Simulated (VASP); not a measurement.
A run of VASP 6.6.1:

File INCAR:

```
ALGO = Normal
EDIFF = 1E-6
ENCUT = 500
GGA_COMPAT = F
ISIF = 2
ISMEAR = -1
LASPH = T
LCHARG = F
LREAL = F
LWAVE = F
NBANDS = 24
NELM = 120
PREC = Accurate
SIGMA = 0.1
```

Contents of KPOINTS:

```
k-points
0
Gamma
  5 5 5
```

POSCAR

```
Zn2Au
1.0
    0.0000000000      2.9792480000      2.9792480000
    2.9792480000      0.0000000000      2.9792480000
    2.9792480000      2.9792480000      0.0000000000
Au Zn
1 2
Direct
    0.0000000000      0.0000000000      0.0000000000
    0.2500000000      0.2500000000      0.2500000000
    0.7500000000      0.7500000000      0.7500000000
```

Potentials or basis: VASP PAW LDA potentials, release 64 (Au, Zn).

The run is started by

```sh
$ cat potpaw_LDA.64/Au/POTCAR potpaw_LDA.64/Zn/POTCAR > POTCAR
$ mpirun -np 1 vasp_std > vasp.out
```

Hardware: 1 thread of Intel(R) Xeon(R) Processor (Emerald Rapids) (shared host).

Problem. Estimate the wall time of this run.

Solution. Wall time 7.8 s on 1 thread of Intel(R) Xeon(R) Processor (Emerald Rapids), with other jobs on the host, peak memory 0.15 GiB. Counts: scf iterations 12, k points 10.
